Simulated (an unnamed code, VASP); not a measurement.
## HfSc4: VASP beside the unnamed code

Contents of INCAR:

```
PREC = Accurate
ENCUT = 600
EDIFF = 1E-7
ISMEAR = 0
SIGMA = 0.1
LREAL = False
LASPH = True
NELM = 100
ALGO = Normal
ISIF = 3
LWAVE = False
LCHARG = False
GGA = PE
IBRION = 2
NSW = 90
EDIFFG = -0.04
```

File KPOINTS:

```
regular mesh
0
Gamma
  4 4 4
```

File POSCAR:

```
HfSc4
1.0
    4.6112206600      0.0000000000      0.0000000000
    0.0000000000      4.6112206600      0.0000000000
    0.0000000000      0.0000000000      4.6112206600
Hf Sc
1 4
Direct
    0.5000000000      0.5000000000      0.5000000000
    0.5000000000      0.0000000000      0.0000000000
    0.0000000000      0.5000000000      0.0000000000
    0.0000000000      0.0000000000      0.5000000000
    0.0000000000      0.0000000000      0.0000000000
```

Input for the unnamed code:

```yaml
crystal:
  lattice:
    - [4.61122066, 0.0, 0.0]
    - [0.0, 4.61122066, 0.0]
    - [0.0, 0.0, 4.61122066]
  atoms:
    - { symbol: Hf, position: [0.5, 0.5, 0.5] }
    - { symbol: Sc, position: [0.5, 0.0, 0.0] }
    - { symbol: Sc, position: [0.0, 0.5, 0.0] }
    - { symbol: Sc, position: [0.0, 0.0, 0.5] }
    - { symbol: Sc, position: [0.0, 0.0, 0.0] }
basis:
  ecutwfc: 420
kpoints:
  mp_grid: { grid: [4, 4, 4] }
hamiltonian:
  xc: pbe
scf:
  occupations: { method: gaussian, width: 0.1 }
  lower_state_search: "off"
output:
  forces: true
  stress: true
  eigenvalues: true
relax:
  adjacent_minimum: "off"
  f_tol: 0.04
  max_steps: 70
  cell: { stress_tol: 0.4 }
```

Alike in both runs: task relaxation of cell and atoms; functional PBE; k mesh 4 × 4 × 4; occupations gaussian, width 0.1 eV; no spin polarisation.

|  | VASP | unnamed code |
| --- | --- | --- |
| version | VASP 6.6.1 | unnamed code |
| potentials or method | VASP PAW PBE potentials, release 64 (Hf_pv, Sc_sv), cutoff 600 eV | scalar-relativistic, plane waves, PAW |
| valence electrons in the cell | 54 | 70 |

|  | VASP | unnamed code | unnamed code less VASP |
| --- | --- | --- | --- |
| gap on the k mesh at the Fermi level, each at its own relaxed structure (eV) | none | none | - |
| relaxed volume (Å³/atom) | 25.06 | 25.02 | -0.034 |
| relaxed cell length with the largest relative difference (Å) | 5.004 | 5.002 | -0.0023 |

A gap of «none» marks a metal or a gap that the smearing closes. VASP's potentials hold 54 valence electrons a cell and the unnamed code's 70, so a difference there can come from the potentials and not from the codes.

Spin-orbit coupling is off throughout. Noted on VASP's run: the volume moved by over 15 %.

Run times:

- unnamed code: 36 s of wall time on 1 thread of an Arm Neoverse N1, started by `dft run input.yaml --threads 1 --pin off --max-ram 2048MiB --backend cpu --events-out ev --progress --plain --runs-dir out`.

Each run was timed once on a host shared with other jobs, which can slow it. The unnamed code's time covers its whole relaxation, of 5 steps. The unnamed code was a development build.
